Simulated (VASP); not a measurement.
# NbTeS in VASP: further runs

Runs on NbTeS. Level: PBE+D3(BJ). Tasks: single point.

Everything below comes from runs of VASP 6.6.1. Logs are shortened: lines on timing, memory, paths and dates and some standing lists are left out, and cuts for length are marked.

## Step 1: The cell of the first run

The cell holds a slab with vacuum, 3 atoms: a = 3.487 Å, b = 3.487 Å, c = 32.000 Å, α = 90.00°, β = 90.00°, γ = 120.00°.

## Step 2: Single point, PBE+D3(BJ)

INCAR reads:

```
ALGO = Normal ; DIPOL = 0.5 0.5 0.500
EDIFF = 1E-6 ; ENCUT = 400
GGA = PE ; GGA_COMPAT = False
IDIPOL = 3 ; ISIF = 2
ISMEAR = 0 ; IVDW = 12
LASPH = True ; LCHARG = False
LDIPOL = True ; LREAL = False
LWAVE = False ; NBANDS = 20
NELM = 120 ; NELMDL = -8
PREC = Accurate ; SIGMA = 0.1
```

KPOINTS reads:

```
k-points
0
Gamma
  15 15 1
```

POSCAR reads:

```
NbTeS
1.0
    3.4867845682      0.0000000000      0.0000000000
   -1.7433922841      3.0196440136      0.0000000000
    0.0000000000      0.0000000000     32.0000000000
Nb S Te
1 1 1
Direct
    0.0000000000      0.0000000000      0.5057011127
    0.3333333333      0.6666666667      0.5500451893
    0.6666666667      0.3333333333      0.4442536981
```

Potentials or basis: VASP PAW PBE potentials, release 64 (Nb_sv, S, Te).

Run with:

```
$ cat potpaw_PBE.64/Nb_sv/POTCAR potpaw_PBE.64/S/POTCAR potpaw_PBE.64/Te/POTCAR > POTCAR
$ mpirun -np 1 vasp_std > vasp.out
```

OUTCAR:

```text
EDIFF = 1E-6
   ENCUT = 400
   GGA = PE
   ISIF = 2
   ISMEAR = 0
   IVDW = 12
   LASPH = True
   LREAL = False
   NELM = 120
   NELMDL = -8
   PREC = Accurate
 IVDW          = 12

 ion  position               nearest neighbor table
   1  0.000  0.000  0.506-   2 2.46   2 2.46   2 2.46   3 2.81   3 2.81   3 2.81
   2  0.333  0.667  0.550-   1 2.46   1 2.46   1 2.46
   3  0.667  0.333  0.444-   1 2.81   1 2.81   1 2.81

  LATTYP: Found a hexagonal cell.
 ALAT       =     3.4867845682
 C/A-ratio  =     9.1775099305

  Lattice vectors:

 A1 = (   3.4867845682,   0.0000000000,   0.0000000000)
 A2 = (  -1.7433922841,   3.0196440136,   0.0000000000)
 A3 = (   0.0000000000,   0.0000000000,  32.0000000000)

Analysis of symmetry for initial positions (statically):
=====================================================================
 Subroutine PRICEL returns:
 Original cell was already a primitive cell.

 Routine SETGRP: Setting up the symmetry group for a
 hexagonal supercell.

 Subroutine GETGRP returns: Found  6 space group operations
 (whereof  6 operations were pure point group operations)
 out of a pool of 24 trial point group operations.

The static configuration has the point symmetry C_3v.

Analysis of symmetry for dynamics (positions and initial velocities):
=====================================================================
 Subroutine PRICEL returns:
 Original cell was already a primitive cell.

 Routine SETGRP: Setting up the symmetry group for a
 hexagonal supercell.

 Subroutine GETGRP returns: Found  6 space group operations
 (whereof  6 operations were pure point group operations)
 out of a pool of 24 trial point group operations.

The dynamic configuration has the point symmetry C_3v.

 Subroutine INISYM returns: Found  6 space group operations
 (whereof  6 operations are pure point group operations),
 and found     1 'primitive' translations

----------------------------------------------------------------------------------------

                                     Primitive cell

  volume of cell :     336.9231

  direct lattice vectors                    reciprocal lattice vectors
     3.486784568  0.000000000  0.000000000     0.286797185  0.165582432  0.000000000
    -1.743392284  3.019644014  0.000000000     0.000000000  0.331164864  0.000000000
     0.000000000  0.000000000 32.000000000     0.000000000  0.000000000  0.031250000

  length of vectors
     3.486784568  3.486784568 32.000000000     0.331164864  0.331164864  0.031250000

  position of ions in fractional coordinates (direct lattice)
     0.000000000  0.000000000  0.505701113
     0.333333333  0.666666667  0.550045189
     0.666666667  0.333333333  0.444253698

  ion indices of the primitive-cell ions
   primitive index   ion index
                 1           1
                 2           2
                 3           3

----------------------------------------------------------------------------------------

 KPOINTS: k-points

Automatic generation of k-mesh.
 Grid dimensions read from file:
 generate k-points for:   15   15    1

 Generating k-lattice:

  Cartesian coordinates                     Fractional coordinates (reciprocal lattice)
     0.019119812  0.011038829  0.000000000     0.066666667  0.000000000  0.000000000
     0.000000000  0.022077658  0.000000000     0.000000000  0.066666667  0.000000000
     0.000000000  0.000000000  0.031250000     0.000000000  0.000000000  1.000000000

  Length of vectors
     0.022077658  0.022077658  0.031250000

  Shift w.r.t. Gamma in fractional coordinates (k-lattice)
     0.000000000  0.000000000  0.000000000

 Subroutine IBZKPT returns following result:
 ===========================================

 Found     27 irreducible k-points:

 Following reciprocal coordinates:
            Coordinates               Weight
  0.000000  0.000000  0.000000      1.000000
  0.066667  0.000000  0.000000      6.000000
  0.133333 -0.000000  0.000000      6.000000
  0.200000 -0.000000  0.000000      6.000000
  0.266667 -0.000000  0.000000      6.000000
  0.333333  0.000000  0.000000      6.000000
[... 16 lines left out ...]
  0.333333  0.200000  0.000000     12.000000
  0.400000  0.200000  0.000000      6.000000
 [... further k-points ...]
   k-points           NKPTS =     27   k-points in BZ     NKDIM =     27   number of bands    NBANDS=     20
   number of dos      NEDOS =    301   number of ions     NIONS =      3
   total plane-waves  NPLWV = 120960
   dimension x,y,z NGX =    24 NGY =   24 NGZ =  210
   dimension x,y,z NGXF=    48 NGYF=   48 NGZF=  420
   ions per type =               1   1   1
   NGX,Y,Z   is equivalent  to a cutoff of  11.44, 11.44, 10.91 a.u.
   NGXF,Y,Z  is equivalent  to a cutoff of  22.89, 22.89, 21.82 a.u.
 SYSTEM =  unknown system
   PREC   = accura    normal or accurate (medium, high low for compatibility)
   ISTART =      0    job   : 0-new  1-cont  2-samecut
   ICHARG =      2    charge: 1-file 2-atom 10-const
   ISPIN  =      1    spin polarized calculation?
   LNONCOLLINEAR =      F non collinear calculations
   LSORBIT =      F    spin-orbit coupling
   LASPH  =      T    aspherical Exc in radial PAW
   ENCUT  =  400.0 eV  29.40 Ry    5.42 a.u.   5.69  5.69 52.18*2*pi/ulx,y,z
   NELM   =    120;   NELMIN=  2; NELMDL= -8     # of ELM steps
   EDIFF  = 0.1E-05   stopping-criterion for ELM
   LREAL  =      F    real-space projection
   EDIFFG = 0.1E-04   stopping-criterion for IOM
   NSW    =      0    number of steps for IOM
   IBRION =     -1    ionic relax: 0-MD 1-quasi-New 2-CG
   NFREE  =      0    steps in history (QN), initial steepest desc. (CG)
   ISIF   =      2    stress and relaxation
   ISYM   =      2    0-nonsym 1-usesym 2-fastsym
   POTIM  = 0.5000    time-step for ionic-motion
   TEBEG  =    0.0;   TEEND  =   0.0 temperature during run
   PSTRESS=    0.0 pullay stress
   NELECT =      25.0000    total number of electrons
   NUPDOWN=      -1.0000    fix difference up-down
   EMIN   =  10.00;   EMAX   =-10.00  energy-range for DOS
   EFERMI =   0.00;   METHOD = LEGACY
   ISMEAR =     0;   SIGMA  =   0.10  broadening in eV -4-tet -1-fermi 0-gaus
   EFERMI_NEDOS =   21; number of points for ismear=-14 and -15
   IALGO  =     38    algorithm
   IMIX   =      4    mixing-type and parameters
     AMIX     =   0.40;   BMIX     =  1.00
     AMIX_MAG =   1.60;   BMIX_MAG =  1.00
  volume/ion in A,a.u.               =     112.31       757.89
  Fermi-wavevector in a.u.,A,eV,Ry     =   0.687930  1.300000  6.438935  0.473248
  Thomas-Fermi vector in A             =   1.768586
   LORBIT       =      0    0 simple, 1 ext, 2 COOP (PROOUT), +10 PAW based schemes
   GGA     = PE    functional components
   LHFCALC =     F    Hartree Fock is set to
   AEXX    =    0.0000 exact exchange contribution
   IVDW    =    12    specifies the selected vdW correction
   LEPSILON=     F    determine dielectric tensor
   LRPA    =     F    only Hartree local field effects (RPA)
 non-spin polarized calculation
 Gauss-broadening in eV      SIGMA  =   0.10
  energy-cutoff  :      400.00
  volume of cell :      336.92
 maximum number of plane-waves:      6165
 NGX is ok and might be reduce to    24
   NGX = 11   NGY = 11   NGZ =105

 number of electron      25.0000001 magnetization

 dipolmoment           0.000000      0.000000      0.051176 electrons x Angstroem

 Free energy of the ion-electron system (eV)
  ---------------------------------------------------
  ext. energy  EPLUGINS =         0.00000000
  ---------------------------------------------------
  free energy    TOTEN  =       -19.57043990 eV

  energy without entropy =      -19.55341508  energy(sigma->0) =      -19.56192749

 E-fermi :  -2.2280     XC(G=0):  -2.4560

 val. band max:       -2.2504534263   @ k =   0.3333   0.1333   0.0000
 cond. band min:      -2.2238213227   @ k =   0.2000   0.1333   0.0000
 fundamental gap:      0.0266321036
 Fermi energy:        -2.2279799974

 k-point     1 :       0.0000    0.0000    0.0000
  band No.  band energies     occupation
      1     -57.7498      2.00000
      2     -33.8222      2.00000
      3     -33.7466      2.00000
      4     -33.7466      2.00000
      5     -15.8439      2.00000
      6     -14.6665      2.00000
[... 12 lines left out ...]
     19       2.2294      0.00000
     20       2.5547      0.00000

 k-point     2 :       0.0667    0.0000    0.0000
  band No.  band energies     occupation
      1     -57.7489      2.00000
      2     -33.8200      2.00000
      3     -33.7571      2.00000
      4     -33.7490      2.00000
      5     -15.7968      2.00000
      6     -14.6301      2.00000
[... 12 lines left out ...]
     19       2.3093      0.00000
     20       2.6626      0.00000

 k-point     3 :       0.1333   -0.0000    0.0000
  band No.  band energies     occupation
      1     -57.7465      2.00000
      2     -33.8143      2.00000
      3     -33.7864      2.00000
      4     -33.7557      2.00000
      5     -15.6651      2.00000
      6     -14.5180      2.00000
[... 12 lines left out ...]
     19       2.5375      0.00000
     20       2.9213      0.00000

 k-point     4 :       0.2000   -0.0000    0.0000
  band No.  band energies     occupation
      1     -57.7430      2.00000
      2     -33.8320      2.00000
      3     -33.8031      2.00000
      4     -33.7657      2.00000
      5     -15.4774      2.00000
      6     -14.3227      2.00000
[... 12 lines left out ...]
     19       2.9073      0.00000
     20       3.2851      0.00000

 k-point     5 :       0.2667   -0.0000    0.0000
  band No.  band energies     occupation
      1     -57.7389      2.00000
      2     -33.8810      2.00000
      3     -33.7931      2.00000
      4     -33.7771      2.00000
      5     -15.2769      2.00000
      6     -14.0372      2.00000
[... 12 lines left out ...]
     19       3.4163      0.00000
     20       3.6934      0.00000

 k-point     6 :       0.3333    0.0000    0.0000
  band No.  band energies     occupation
      1     -57.7350      2.00000
      2     -33.9278      2.00000
      3     -33.7879      2.00000
      4     -33.7830      2.00000
      5     -15.1044      2.00000
      6     -13.6773      2.00000
[... 12 lines left out ...]
     19       3.3930      0.00000
     20       3.7545      0.00000

 k-point     7 :       0.4000    0.0000    0.0000
  band No.  band energies     occupation
      1     -57.7319      2.00000
      2     -33.9642      2.00000
      3     -33.7963      2.00000
      4     -33.7751      2.00000
      5     -14.9831      2.00000
      6     -13.3090      2.00000
[... 12 lines left out ...]
     19       3.1565      0.00000
     20       4.1468      0.00000
[... 277 lines left out ...]
 k-point    20 :       0.4000    0.1333    0.0000
  band No.  band energies     occupation
      1     -57.7294      2.00000
      2     -33.9713      2.00000
      3     -33.8260      2.00000
      4     -33.7688      2.00000
      5     -14.8796      2.00000
      6     -12.9848      2.00000
[... 12 lines left out ...]
     19       3.8694      0.00000
     20       5.0386      0.00000

 k-point    21 :       0.2000    0.2000    0.0000
  band No.  band energies     occupation
      1     -57.7340      2.00000
      2     -33.9172      2.00000
      3     -33.8132      2.00000
      4     -33.7804      2.00000
      5     -15.0566      2.00000
      6     -13.6017      2.00000
[... 12 lines left out ...]
     19       4.1421      0.00000
     20       4.2310      0.00000

 k-point    22 :       0.2667    0.2000    0.0000
  band No.  band energies     occupation
      1     -57.7311      2.00000
      2     -33.9393      2.00000
      3     -33.8335      2.00000
      4     -33.7731      2.00000
      5     -14.9376      2.00000
      6     -13.2638      2.00000
[... 12 lines left out ...]
     19       4.1759      0.00000
     20       4.5640      0.00000

 k-point    23 :       0.3333    0.2000    0.0000
  band No.  band energies     occupation
      1     -57.7292      2.00000
      2     -33.9531      2.00000
      3     -33.8483      2.00000
      4     -33.7682      2.00000
      5     -14.8608      2.00000
      6     -12.9867      2.00000
[... 12 lines left out ...]
     19       4.4281      0.00000
     20       4.7815      0.00000

 k-point    24 :       0.4000    0.2000    0.0000
  band No.  band energies     occupation
      1     -57.7285      2.00000
      2     -33.9578      2.00000
      3     -33.8538      2.00000
      4     -33.7664      2.00000
      5     -14.8343      2.00000
      6     -12.8763      2.00000
[... 12 lines left out ...]
     19       4.3713      0.00000
     20       4.9841      0.00000

 [... further k-points ...]

------------------------ aborting loop because EDIFF is reached ----------------------------------------

 vacuum level on the upper side and lower side of the slab       (xc-potential included)         0.424        -0.438

 Edisp (eV)   -1.04356

 E8    (eV) :    -0.4917

  FORCE on cell =-STRESS in cart. coord.  units (eV):
  Direction    XX          YY          ZZ          XY          YZ          ZX
  --------------------------------------------------------------------------------------
  -------------------------------------------------------------------------------------
  Total      -0.14350    -0.14350    -0.11722     0.00000     0.00000     0.00000
  in kB      -0.68237    -0.68237    -0.55742     0.00000     0.00000     0.00000
  external pressure =       -0.64 kB  Pullay stress =        0.00 kB

 VOLUME and BASIS-vectors are now :
 -----------------------------------------------------------------------------
  energy-cutoff  :      400.00
  volume of cell :      336.92
      direct lattice vectors                 reciprocal lattice vectors
     3.486784568  0.000000000  0.000000000     0.286797185  0.165582432  0.000000000
    -1.743392284  3.019644014  0.000000000     0.000000000  0.331164864  0.000000000
     0.000000000  0.000000000 32.000000000     0.000000000  0.000000000  0.031250000

 POSITION                                       TOTAL-FORCE (eV/Angst)
 -----------------------------------------------------------------------------------
      0.00000      0.00000     16.18244        -0.000000     -0.000000      0.005545
     -0.00000      2.01310     17.60145         0.000000      0.000000     -0.010604
      1.74339      1.00655     14.21612        -0.000000      0.000000      0.005060
 -----------------------------------------------------------------------------------
    total drift:                               -0.000000     -0.000000     -0.000194

  FREE ENERGIE OF THE ION-ELECTRON SYSTEM (eV)
  ---------------------------------------------------
  free  energy   TOTEN  =       -20.6139982188 eV

  energy  without entropy=      -20.5969733990  energy(sigma->0) =      -20.60548581

 vacuum level on the upper side and lower side of the slab         2.963         2.083
```

Run time: 5 min. Hardware: 1 thread of Intel Xeon 8481C, shared host; peak memory 0.42 GiB.

Results:

```
Free energy                : -20.6140 eV
Largest force              : 0.011 eV/Å
Band gap on the k mesh     : zero (an odd number of electrons rules out a gap without spin polarisation)
Dispersion energy per atom : -0.348 eV
```

Forces on the atoms (eV/Å):
```
Nb   0.000  0.000  0.006
S    0.000  0.000 -0.011
Te   0.000  0.000  0.005
```

Levels at points of the mesh, in eV from the Fermi level:
```
           k point  band 8  band 9  band 10  band 11  band 12  band 13  band 14  band 15  band 16  band 17
(0.00, 0.00, 0.00)   -3.29   -3.29    -2.73     0.02     0.02     0.36     0.86     0.86     3.63     3.91
```

Caveat: spin-orbit coupling is left out, which moves the levels of the heavy elements; an odd number of electrons without spin polarisation forces a metal; a magnetic or distorted state may lie lower.

[end of part 1 of 2]

The gap in the log of VASP goes by the Fermi energy; the results here count the filled bands.